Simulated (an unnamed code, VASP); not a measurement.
**One calculation of CuO2, two programs**

```
Cu O
1.0
     0.00000    2.43306    2.43306
     2.43306    0.00000    2.43306
     2.43306    2.43306    0.00000
Cu O
1 2
Direct
  0.00000 0.00000 0.00000
  0.25000 0.25000 0.25000
  0.75000 0.75000 0.75000
```

Alike in both runs: functional PBE; k mesh 14 × 14 × 14; occupations gaussian, width 0.1 eV; no spin polarisation; Hubbard terms Cu d U = 4.0 eV.

The unnamed code relaxed the structure, and its values are those at the end. VASP's run is a single point on that final structure, the one shown.

|  | VASP | unnamed code |
| --- | --- | --- |
| version | VASP 6.6.1 | unnamed code |
| potentials or method | VASP PAW PBE potentials, release 64 (Cu_sv_GW, O) | scalar-relativistic, plane waves, PAW |
| plane-wave cutoff (eV) | 820 | 420 |
| valence electrons in the cell | 31 | 31 |

|  | VASP | unnamed code | unnamed code less VASP |
| --- | --- | --- | --- |
| gap on the k mesh at the Fermi level (eV) | none | none | - |
| pressure (GPa) | -2.9 | 0.0 | +2.85 |

The programs project onto different local orbitals, so the same U acts differently, and such runs can settle in different states. A gap of «none» marks a metal or a gap that the smearing closes. The unnamed code's warnings: filled band counts differ across k points.

How long it took:

- unnamed code: 36 s of wall time on 1 thread of an Arm Neoverse V1, started by `dft run input.yaml --threads 1 --pin off --max-ram 2560MiB --backend cpu --events-out ev --progress --plain --runs-dir out`.

Each time is that of a single run on a shared host, so it is rough. The unnamed code's time covers its whole relaxation, of 6 steps. The unnamed code was a development build.
